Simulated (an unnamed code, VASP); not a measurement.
**Two plane-wave programs on Ru**

```
Ru
1.0
     4.03256    0.00000    0.00000
    -2.01628    3.49230    0.00000
     0.00000    0.00000    5.60874
Ru
4
Direct
  0.33333 0.66667 0.45791
  0.66667 0.33333 0.95791
  0.66667 0.33333 0.54209
  0.33333 0.66667 0.04209
```

Alike in both runs: functional PBE; k mesh 15 × 15 × 8; occupations gaussian, width 0.1 eV; no spin polarisation.

The unnamed code relaxed the structure, and its values are those at the end. VASP's run is a single point on that final structure, the one shown.

|  | VASP | unnamed code |
| --- | --- | --- |
| version | VASP 6.6.1 | unnamed code |
| potentials or method | VASP PAW PBE potentials, release 64 (Ru_pv) | scalar-relativistic, plane waves, PAW |
| plane-wave cutoff (eV) | 520 | 420 |
| valence electrons in the cell | 56 | 64 |

|  | VASP | unnamed code | unnamed code less VASP |
| --- | --- | --- | --- |
| gap on the k mesh at the Fermi level (eV) | none | none | - |
| pressure (GPa) | 0.2 | 0.0 | -0.25 |
| rms of the force components (eV/Å) | 0.016 | 0.001 | -0.0148 |

A gap of «none» marks a metal or a gap that the smearing closes. VASP's potentials hold 56 valence electrons a cell and the unnamed code's 64, so a difference there can come from the potentials and not from the codes.
